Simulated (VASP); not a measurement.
Set up this calculation in VASP 6.6.1, as the native input.

* Task: relaxation of the atoms
* Functional: PBEsol
* Dispersion: D4
* Potentials or basis: VASP PAW PBE potentials, release 64 (S, W_sv, Ga_d, N)
* Cutoff: 520 eV
* k mesh: 12 × 12 × 1
* Occupations: gaussian, width 0.04 eV
* Spin: no spin polarisation
* Dipole correction: yes
* Further INCAR settings: ALGO = Normal; EDIFF = 1e-07; NELMDL = -8; IBRION = 2; EDIFFG = -0.006; NSW = 90
* Atoms held along some axes (from 0): atom 0 along a and b; atom 3 along a and b

The structure of GaWS2N (an interface model) lies in POSCAR:

```
GaWS2N
1.0
    3.1541831359      0.0000000000      0.0000000000
   -1.5770915680      2.7316026941      0.0000000000
    0.0000000000      0.0000000000     21.3400000000
S W Ga N
2 1 1 1
Selective dynamics
Direct
    0.6666670000      0.3333330000      0.3514526710  F F T
    0.6666670000      0.3333330000      0.4985941893  T T T
    0.3333330000      0.6666670000      0.4250234302  T T T
    0.3333330000      0.6666670000      0.6485473290  F F T
    0.6666670000      0.3333330000      0.6485473290  T T T
```

The input as run:

INCAR

```
SYSTEM = GaWS2N
PREC = Accurate
ENCUT = 520
EDIFF = 1E-7
ISMEAR = 0
SIGMA = 0.04
LREAL = .False.
LASPH = .True.
NELM = 120
ALGO = Normal
ISIF = 2
LWAVE = .False.
LCHARG = .False.
LDIPOL = .True.
IDIPOL = 3
DIPOL = 0.5 0.5 0.514
GGA = PS
IVDW = 13
IBRION = 2
NSW = 90
EDIFFG = -0.006
GGA_COMPAT = .False.
NELMIN = 4
NELMDL = -8
```

KPOINTS

```
Automatic mesh
0
Gamma
  12 12 1
  0 0 0
```

Potentials or basis: VASP PAW PBE potentials, release 64 (S, W_sv, Ga_d, N).

Run with:

```sh
$ cat potpaw_PBE.64/S/POTCAR potpaw_PBE.64/W_sv/POTCAR potpaw_PBE.64/Ga_d/POTCAR potpaw_PBE.64/N/POTCAR > POTCAR
$ mpirun -np 1 vasp_std > vasp.out
```

It gave:

The energy gained by relaxing is 3.5 meV/atom and the ionic steps are 20. The band gap on the k mesh is 1.75 eV. The dispersion energy per atom is -0.175 eV.

Caveat: spin-orbit coupling is left out, which moves the levels of the heavy elements.

It took 50 min on 1 thread of Intel Xeon 8259CL, with other jobs on the host, peak memory 0.38 GiB.
